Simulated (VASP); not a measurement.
Input of a VASP 6.6.1 run:

Contents of INCAR:

```
SYSTEM = GaSb
PREC = Accurate
ENCUT = 400
EDIFF = 1E-6
ISMEAR = 0
SIGMA = 0.05
LREAL = .FALSE.
LASPH = .TRUE.
NELM = 120
ALGO = Normal
ISIF = 2
LWAVE = .FALSE.
LCHARG = .FALSE.
LDIPOL = .TRUE.
IDIPOL = 3
DIPOL = 0.5 0.5 0.415
GGA = PE
IVDW = 12
NBANDS = 26
GGA_COMPAT = .FALSE.
NELMDL = -8
```

File KPOINTS:

```
Automatic mesh
0
G
  6 6 1
  0 0 0
```

The input POSCAR:

```
GaSb
1.0
    4.3491655207      0.0000000000      0.0000000000
   -2.1745827604      3.7664878262      0.0000000000
    0.0000000000      0.0000000000     18.9102906451
Ga Sb
2 2
Direct
    0.3333333333      0.6666666667      0.2752546442
    1.2222222222     -0.2222222222      0.5928142965
    0.6666666667      0.3333333333      0.2379656709
    0.8888888889      0.1111111111      0.5555253232
```

Potentials or basis: VASP PAW PBE potentials, release 64 (Ga_d, Sb).

Run with:

```sh
$ cat potpaw_PBE.64/Ga_d/POTCAR potpaw_PBE.64/Sb/POTCAR > POTCAR
$ mpirun -np 1 vasp_std > vasp.out
```

**Question.** What does it give for the largest force?

**Answer.** 0.066 eV/Å.

**Question.** Estimate the band gap on the k mesh.

**Answer.** 0.42 eV.

**Question.** Estimate the dispersion energy per atom.

**Answer.** -0.160 eV.

Forces on the atoms (eV/Å):
```
Ga   0.000  0.000  0.054
Ga  -0.001  0.000  0.009
Sb  -0.001  0.001  0.003
Sb   0.001 -0.001 -0.066
```

Caveat: the cell differs from its parent crystal (layers slid over each other); semilocal functionals underestimate gaps, and a narrow one can read as zero; spin-orbit coupling is left out, which moves the levels of the heavy elements.

Time and hardware: the PBE+D3(BJ) single point behind this (4 atoms in its input) took 1.7 min of wall time on one MPI rank of Intel Xeon 8481C. The host was shared with other jobs.
